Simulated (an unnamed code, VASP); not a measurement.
## Two plane-wave programs on CaMg2As6

```
Ca Mg As
1.0
     0.00000    4.73647    4.73647
     4.73647    0.00000    4.73647
     4.73647    4.73647    0.00000
Ca Mg As
1 2 6
Direct
  0.00000 0.00000 0.00000
  0.75000 0.75000 0.75000
  0.25000 0.25000 0.25000
  0.70024 0.29976 0.70024
  0.29976 0.29976 0.70024
  0.70024 0.70024 0.29976
  0.29976 0.70024 0.29976
  0.29976 0.70024 0.70024
  0.70024 0.29976 0.29976
```

Change from the starting cell: species swapped into the K2MoCl6 type (Fm-3m, No. 225).

Alike in both runs: functional PBE; k mesh 4 × 4 × 4; occupations gaussian, width 0.1 eV; no spin polarisation.

The unnamed code relaxed the structure, and its values are those at the end. VASP's run is a single point on that final structure, the one shown.

|  | VASP | unnamed code |
| --- | --- | --- |
| version | VASP 6.6.1 | unnamed code |
| potentials or method | VASP PAW PBE potentials, release 64 (Ca_sv, Mg, As) | scalar-relativistic, plane waves, PAW |
| plane-wave cutoff (eV) | 520 | 420 |
| valence electrons in the cell | 44 | 120 |

The unnamed code gave:

* gap on the k mesh at the Fermi level (eV): none
* pressure (GPa): 0.2
* rms of the force components (eV/Å): 0.011

Task: What did VASP give for the same quantities?

Result: gap on the k mesh at the Fermi level (eV): none; pressure (GPa): 0.3; rms of the force components (eV/Å): 0.024.

A gap of «none» marks a metal or a gap that the smearing closes. The functional is the same, so the differences come from potentials, cutoffs and numerics. VASP's potentials hold 44 valence electrons a cell and the unnamed code's 120, so a difference there can come from the potentials and not from the codes.

How long it took:

|  | unnamed code | VASP |
| --- | --- | --- |
| wall time | 62 s | not given |
| run on | 1 thread | 1 core |
| processor | Arm Neoverse V1 | Intel Xeon Platinum 8488C (Sapphire Rapids) |
| launch command | `dft run input.yaml --threads 1 --pin off --max-ram 2048MiB --backend cpu --events-out ev --progress --plain --runs-dir out` | `mpirun -np 1 vasp_std > vasp.out` |

Each time is that of a single run on a shared host, so it is rough. The unnamed code's time covers its whole relaxation, of 7 steps. The unnamed code was a development build. These times show the scale of the cost.
